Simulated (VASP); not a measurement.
# Mg2Ge (Fm-3m) in VASP: elastic constants with PBEsol

Aim: the elastic constants of Mg2Ge with PBEsol.

Program: VASP 6.6.1. These are calculated values, not measurements. Logs are shortened: lines on timing, memory, paths and dates and some standing lists are left out, and cuts for length are marked.

## Step 1: The cell of the first run

It takes space group Fm-3m (No. 225, cubic). Conventional cell: a = 6.291 Å, b = 6.291 Å, c = 6.291 Å, α = 90.00°, β = 90.00°, γ = 90.00°. Mg (site symmetry -43m) has 4 Ge at 2.72 Å and 6 Mg at 3.15 Å within 3.6 Å. Ge (site symmetry m-3m) has 8 Mg at 2.72 Å within 3.6 Å.

## Step 2: Elastic constants, PBEsol

INCAR reads:

```
SYSTEM = Mg2Ge
PREC = Accurate
ENCUT = 600
EDIFF = 1E-8
ISMEAR = -1
SIGMA = 0.05
LREAL = .False.
LASPH = .True.
NELM = 120
ALGO = Normal
ISIF = 3
LWAVE = .False.
LCHARG = .False.
GGA = PS
NBANDS = 16
IBRION = 6
NFREE = 2
POTIM = 0.015
NSW = 1
GGA_COMPAT = .False.
```

KPOINTS reads:

```
regular mesh
0
Gamma
  12 12 12
  0 0 0
```

POSCAR reads:

```
Mg2Ge
1.0
    0.0000000000      3.1454514447      3.1454514447
    3.1454514447      0.0000000000      3.1454514447
    3.1454514447      3.1454514447      0.0000000000
Mg Ge
2 1
Direct
    0.2500000000      0.2500000000      0.2500000000
    0.7500000000      0.7500000000      0.7500000000
    0.0000000000      0.0000000000      0.0000000000
```

Potentials or basis: VASP PAW PBE potentials, release 64 (Mg, Ge_d).

Run with:

```
$ cat potpaw_PBE.64/Mg/POTCAR potpaw_PBE.64/Ge_d/POTCAR > POTCAR
$ mpirun -np 1 vasp_std > vasp.out
```

OUTCAR:

```text
SYSTEM = Mg2Ge
   PREC = Accurate
   ENCUT = 600
   EDIFF = 1E-8
   ISMEAR = -1
   LREAL = .False.
   LASPH = .True.
   NELM = 120
   ISIF = 3
   GGA = PS
   IBRION = 6
   NFREE = 2
   POTIM = 0.015
   NSW = 1

 ion  position               nearest neighbor table
   1  0.250  0.250  0.250-   3 2.72   3 2.72   3 2.72   3 2.72   2 3.15   2 3.15   2 3.15   2 3.15
                             2 3.15   2 3.15
   2  0.750  0.750  0.750-   3 2.72   3 2.72   3 2.72   3 2.72   1 3.15   1 3.15   1 3.15   1 3.15
                             1 3.15   1 3.15
   3  0.000  0.000  0.000-   2 2.72   2 2.72   2 2.72   1 2.72   1 2.72   1 2.72   2 2.72   1 2.72

  LATTYP: Found a face centered cubic cell.
 ALAT       =     6.2909028894

  Lattice vectors:

 A1 = (   0.0000000000,   3.1454514447,   3.1454514447)
 A2 = (   3.1454514447,   0.0000000000,   3.1454514447)
 A3 = (   3.1454514447,   3.1454514447,   0.0000000000)

Analysis of symmetry for initial positions (statically):
=====================================================================
 Subroutine PRICEL returns:
 Original cell was already a primitive cell.

 Routine SETGRP: Setting up the symmetry group for a
 face centered cubic supercell.

 Subroutine GETGRP returns: Found 48 space group operations
 (whereof 48 operations were pure point group operations)
 out of a pool of 48 trial point group operations.

The static configuration has the point symmetry O_h .

Analysis of symmetry for dynamics (positions and initial velocities):
=====================================================================
 Subroutine PRICEL returns:
 Original cell was already a primitive cell.

 Routine SETGRP: Setting up the symmetry group for a
 face centered cubic supercell.

 Subroutine GETGRP returns: Found 48 space group operations
 (whereof 48 operations were pure point group operations)
 out of a pool of 48 trial point group operations.

The dynamic configuration has the point symmetry O_h .

 Subroutine INISYM returns: Found 48 space group operations
 (whereof 48 operations are pure point group operations),
 and found     1 'primitive' translations

----------------------------------------------------------------------------------------

                                     Primitive cell

  volume of cell :      62.2413

  direct lattice vectors                    reciprocal lattice vectors
     0.000000000  3.145451445  3.145451445    -0.158959694  0.158959694  0.158959694
     3.145451445  0.000000000  3.145451445     0.158959694 -0.158959694  0.158959694
     3.145451445  3.145451445  0.000000000     0.158959694  0.158959694 -0.158959694

  length of vectors
     4.448340093  4.448340093  4.448340093     0.275326267  0.275326267  0.275326267

  position of ions in fractional coordinates (direct lattice)
     0.250000000  0.250000000  0.250000000
     0.750000000  0.750000000  0.750000000
     0.000000000  0.000000000  0.000000000

  ion indices of the primitive-cell ions
   primitive index   ion index
                 1           1
                 2           2
                 3           3

----------------------------------------------------------------------------------------

[... 115 lines left out ...]
  free energy    TOTEN  =        -9.23461286 eV

  energy without entropy =       -9.23377809  energy(sigma->0) =       -9.23419548

------------------------ aborting loop because EDIFF is reached ----------------------------------------

  FORCE on cell =-STRESS in cart. coord.  units (eV):
  Direction    XX          YY          ZZ          XY          YZ          ZX
  --------------------------------------------------------------------------------------
  -------------------------------------------------------------------------------------
  Total        0.7343571      0.7343571      0.7343571      0.0000000      0.0000000     -0.0000000
  in kB       18.9033569     18.9033569     18.9033569      0.0000000      0.0000000     -0.0000000
  external PRESSURE =      18.9033569 kB  Pullay stress =       0.0000000 kB
[... 92 lines left out ...]
  FREE ENERGIE OF THE ION-ELECTRON SYSTEM (eV)
  ---------------------------------------------------
  free  energy   TOTEN  =        -9.2180950428 eV

  energy  without entropy=       -9.2171887166  energy(sigma->0) =       -9.21764188

[... ionic steps 4 to 14 ...]

--------------------------------------- Ionic step       15  -------------------------------------------

 number of electron      17.9999990 magnetization

------------------------ aborting loop because EDIFF is reached ----------------------------------------
[... 69 lines left out ...]
--------------------------------------- Ionic step       17  -------------------------------------------

 number of electron      17.9999995 magnetization

 Free energy of the ion-electron system (eV)
  ---------------------------------------------------
  ext. energy  EPLUGINS =         0.00000000
  ---------------------------------------------------
  free energy    TOTEN  =        -9.23398461 eV

  energy without entropy =       -9.23314990  energy(sigma->0) =       -9.23356726

 E-fermi :   3.7831     XC(G=0):  -9.3510

 val. band max:        3.7556036478   @ k =   0.0000   0.5000   0.5000
 cond. band min:       3.9482738533   @ k =   0.4167   0.4167   0.0000
 fundamental gap:      0.1926702055
 Fermi energy:         3.7831286855

 k-point     1 :       0.0000    0.0000    0.0000
  band No.  band energies     occupation
      1     -19.9192      2.00000
      2     -19.9192      2.00000
      3     -19.9192      2.00000
      4     -19.8986      2.00000
      5     -19.8986      2.00000
      6      -6.2419      2.00000
[... 433 lines left out ...]
      3     -19.9176      2.00000
      4     -19.8985      2.00000
      5     -19.8982      2.00000
      6      -4.8052      2.00000
[... 8 lines left out ...]
     15      10.6094      0.00000
     16      11.5327      0.00000

 [... further k-points ...]

------------------------ aborting loop because EDIFF is reached ----------------------------------------

  FORCE on cell =-STRESS in cart. coord.  units (eV):
  Direction    XX          YY          ZZ          XY          YZ          ZX
  --------------------------------------------------------------------------------------
  -------------------------------------------------------------------------------------
  Total        0.7342555      0.7362199      0.7362199      0.0000000      0.0000000      0.0000000
  in kB       18.9007420     18.9513071     18.9513071      0.0000000      0.0000000      0.0000000
  external PRESSURE =      18.9344521 kB  Pullay stress =       0.0000000 kB
[... 18 lines left out ...]
  FREE ENERGIE OF THE ION-ELECTRON SYSTEM (eV)
  ---------------------------------------------------
  free  energy   TOTEN  =        -9.2339846105 eV

  energy  without entropy=       -9.2331499007  energy(sigma->0) =       -9.23356726

 INTERNAL STRAIN TENSORS FROM STRAINED CELLS
 ============================================

 INTERNAL STRAIN TENSOR FOR ION    1 for displacements in x,y,z  (eV/Angst):
          X           Y           Z          XY          YZ          ZX
  --------------------------------------------------------------------------------
  x     0.00000     0.00000    -0.00000     0.00000    -2.19038     0.00000
  y    -0.00000     0.00000    -0.00000     0.00000    -0.00000    -2.19049
  z    -0.00000     0.00000     0.00000    -2.19046    -0.00000     0.00000

 INTERNAL STRAIN TENSORS FROM DISPLACED ATOMS
 ============================================

 INTERNAL STRAIN TENSOR FOR ION    1 for displacements in x,y,z  (eV/Angst):
          X           Y           Z          XY          YZ          ZX
  --------------------------------------------------------------------------------
  x    -0.00000     0.00000     0.00000     0.00000    -2.19581     0.00000
  y    -0.00000    -0.00000    -0.00000     0.00000     0.00000    -2.19581
  z    -0.00000    -0.00000    -0.00000    -2.19581     0.00000     0.00000

 INTERNAL STRAIN TENSOR FOR ION    3 for displacements in x,y,z  (eV/Angst):
          X           Y           Z          XY          YZ          ZX
  --------------------------------------------------------------------------------
  x     0.00000     0.00000     0.00000     0.00000     0.00000     0.00000
  y     0.00000     0.00000     0.00000     0.00000     0.00000     0.00000
  z     0.00000     0.00000     0.00000     0.00000     0.00000     0.00000

 Eigenvectors and eigenvalues of the dynamical matrix
 ----------------------------------------------------

   1 f  =    7.989176 THz    50.197472 2PiTHz  266.490218 cm-1    33.040561 meV
             X         Y         Z           dx          dy          dz
      1.572726  1.572726  1.572726    -0.705061    0.053744    0.000000
      4.718177  4.718177  4.718177     0.705061   -0.053744   -0.000000
      0.000000  0.000000  0.000000     0.000000    0.000000    0.000000
[... 43 lines left out ...]
   9 f/i=    0.009229 THz     0.057990 2PiTHz    0.307859 cm-1     0.038170 meV
             X         Y         Z           dx          dy          dz
      1.572726  1.572726  1.572726    -0.442473    0.062979   -0.009826
      4.718177  4.718177  4.718177    -0.442473    0.062979   -0.009826
      0.000000  0.000000  0.000000    -0.766880    0.109154   -0.017030

--------------------------------------------------------------------------------------------------------

 ELASTIC MODULI CONTR FROM IONIC RELAXATION (kBar)
 Direction    XX          YY          ZZ          XY          YZ          ZX
 --------------------------------------------------------------------------------
 XX          -0.0000     -0.0000      0.0000     -0.0000     -0.0000     -0.0000
 YY          -0.0000     -0.0000     -0.0000     -0.0000      0.0000     -0.0000
 ZZ           0.0000     -0.0000     -0.0000     -0.0000      0.0000     -0.0000
 XY          -0.0000     -0.0000     -0.0000    -39.1067     -0.0000     -0.0000
 YZ          -0.0000      0.0000      0.0000     -0.0000    -39.1067     -0.0000
 ZX          -0.0000     -0.0000     -0.0000     -0.0000     -0.0000    -39.1067
 --------------------------------------------------------------------------------

 TOTAL ELASTIC MODULI (kBar)
 Direction    XX          YY          ZZ          XY          YZ          ZX
 --------------------------------------------------------------------------------
 XX        1217.2254    272.7873    272.7873     -0.0000     -0.0000     -0.0000
 YY         272.7873   1217.2254    272.7873     -0.0000      0.0000      0.0000
 ZZ         272.7873    272.7873   1217.2254     -0.0000     -0.0000      0.0000
 XY          -0.0000     -0.0000     -0.0000    470.7631     -0.0000     -0.0000
 YZ          -0.0000      0.0000     -0.0000     -0.0000    470.7631     -0.0000
 ZX          -0.0000      0.0000      0.0000     -0.0000     -0.0000    470.7631
 --------------------------------------------------------------------------------
```

It took 1.5 h on 1 thread of Oxide Virtual Turin-like, shared host; peak memory 0.95 GiB.

What came out:

* Elastic constants C11, C12, C44: 124, 29, 47 GPa
* Voigt bulk modulus: 61 GPa
* Highest phonon frequency at Γ: 266 cm⁻¹

Phonon frequencies in cm⁻¹ (negative: imaginary):
```
              q point                    frequencies
(0.000, 0.000, 0.000)  0 0 0 229 229 229 266 266 266
```

Elastic tensor in Voigt notation (GPa, in the Cartesian axes of the cell as first typed):
```
124  29  29   0   0   0
 29 124  29   0   0   0
 29  29 124   0   0   0
  0   0   0  47   0   0
  0   0   0   0  47   0
  0   0   0   0   0  47
```

Clamped-ion elastic tensor (GPa):
```
124  29  29   0   0   0
 29 124  29   0   0   0
 29  29 124   0   0   0
  0   0   0  51   0   0
  0   0   0   0  51   0
  0   0   0   0   0  51
```

Pressure term: the cell is under a pressure of 1.9 GPa, the mean of the first three numbers on OUTCAR's first "in kB" line. By the convention of its IBRION = 6 tables, VASP leaves the pressure out of the nine constants of the upper-left block (C11, C12, …, C33). The slopes of stress against strain, which give the moduli and decide stability, include it. So 1.9 GPa was added to those nine, and the others, such as C44, are unchanged. That makes C11 124 GPa in place of 122, and the Voigt bulk modulus 61 GPa in place of 59. The table in the OUTCAR excerpt is as VASP printed it.

Caveat: the cell is under stress, which shifts elastic constants; the PAW data sets were made with another functional, which shifts forces and pressure a little.
